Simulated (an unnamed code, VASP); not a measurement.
**One calculation of BiSbP2, two programs**

```
Sb Bi P
1.0
     3.21538    0.05602    0.13375
    -0.17915    6.57238    0.00359
    -0.99602   -2.94269   11.17508
Sb Bi P
2 2 4
Direct
  0.99766 0.27282 0.00092
  0.00234 0.72718 0.99908
  0.59828 0.75377 0.50541
  0.40172 0.24623 0.49459
  0.04902 0.84652 0.23102
  0.54990 0.63481 0.26272
  0.45010 0.36519 0.73728
  0.95098 0.15348 0.76898
```

Change from the starting cell: the structure that the rattled cell fell into.

Alike in both runs: functional PBE; k mesh 6 × 4 × 2; occupations gaussian, width 0.1 eV; no spin polarisation.

The unnamed code relaxed the structure, and its values are those at the end. VASP's run is a single point on that final structure, the one shown.

|  | VASP | unnamed code |
| --- | --- | --- |
| version | VASP 6.6.1 | unnamed code |
| potentials or method | VASP PAW PBE potentials, release 64 (Sb, Bi_d, P) | scalar-relativistic, plane waves, PAW |
| plane-wave cutoff (eV) | 520 | 420 |
| valence electrons in the cell | 60 | 80 |

|  | VASP | unnamed code | unnamed code less VASP |
| --- | --- | --- | --- |
| gap on the k mesh at the Fermi level (eV) | none | none | - |
| pressure (GPa) | -0.1 | 0.0 | +0.10 |
| rms of the force components (eV/Å) | 0.031 | 0.009 | -0.0225 |

A gap of «none» marks a metal or a gap that the smearing closes. With one functional, cell and mesh, what is left measures potentials, basis and numerics. VASP's potentials hold 60 valence electrons a cell and the unnamed code's 80, so a difference there can come from the potentials and not from the codes.

Neither program's run includes spin-orbit coupling.

How long it took:

|  | unnamed code | VASP |
| --- | --- | --- |
| wall time | 88 s | not given |
| run on | 1 thread | 1 core |
| processor | Intel Xeon 6975P-C (Granite Rapids) | Intel Xeon 8259CL |
| launch command | `dft run input.yaml --threads 1 --pin off --max-ram 2048MiB --backend cpu --events-out ev --progress --plain --runs-dir out` | `mpirun -np 1 vasp_std > vasp.out` |

Each time is that of a single run on a host shared with other jobs, which can slow it. The unnamed code's time covers its whole relaxation, of 9 steps. The unnamed code was a development build. These times show the scale of the cost.
